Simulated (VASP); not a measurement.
Write the native input for VASP 6.6.1 that does the following.

```
Task                   : single point
Functional             : PBE
Potentials or basis    : VASP PAW PBE potentials, release 64 (Ti_sv, P)
Cutoff                 : 500 eV
k mesh                 : 4 × 4 × 4
Occupations            : gaussian, width 0.1 eV
Spin                   : no spin polarisation
Dipole correction      : no
Further INCAR settings : ALGO = Normal; EDIFF = 1e-06; NBANDS = 31
```

The structure of Ti3P2 lies in POSCAR:

```
Ti3P2
1.0
    4.6308608100      0.0000000000      0.0000000000
    0.0000000000      4.6308608100      0.0000000000
    0.0000000000      0.0000000000      4.6308608100
Ti P
3 2
Direct
    0.0000000000      0.5000000000      0.5000000000
    0.5000000000      0.0000000000      0.5000000000
    0.5000000000      0.5000000000      0.0000000000
    0.0000000000      0.0000000000      0.0000000000
    0.5000000000      0.5000000000      0.5000000000
```

The cell was generated, and may not be a known phase.

One way to write it, as run:

INCAR

```
SYSTEM = Ti3P2
PREC = Accurate ; ENCUT = 500
EDIFF = 1E-6 ; ISMEAR = 0
SIGMA = 0.1 ; LREAL = .False.
LASPH = .True. ; NELM = 120
ALGO = Normal ; ISIF = 2
LWAVE = .False. ; LCHARG = .False.
GGA = PE ; NBANDS = 31
GGA_COMPAT = .False.
```

KPOINTS

```
regular mesh
0
Gamma
  4 4 4
  0 0 0
```

Potentials or basis: VASP PAW PBE potentials, release 64 (Ti_sv, P).

Run with:

```bash
$ cat potpaw_PBE.64/Ti_sv/POTCAR potpaw_PBE.64/P/POTCAR > POTCAR
$ mpirun -np 1 vasp_std > vasp.out
```

Results of the run:

```
Pressure               : -7.3 GPa
Band gap on the k mesh : zero (bands 23 and 24 overlap by 0.84 eV)
```

Caveat: the cell stands under tension.

It took 30 s on 1 thread of Intel Xeon 8481C, with other jobs on the host, peak memory 0.2 GiB.
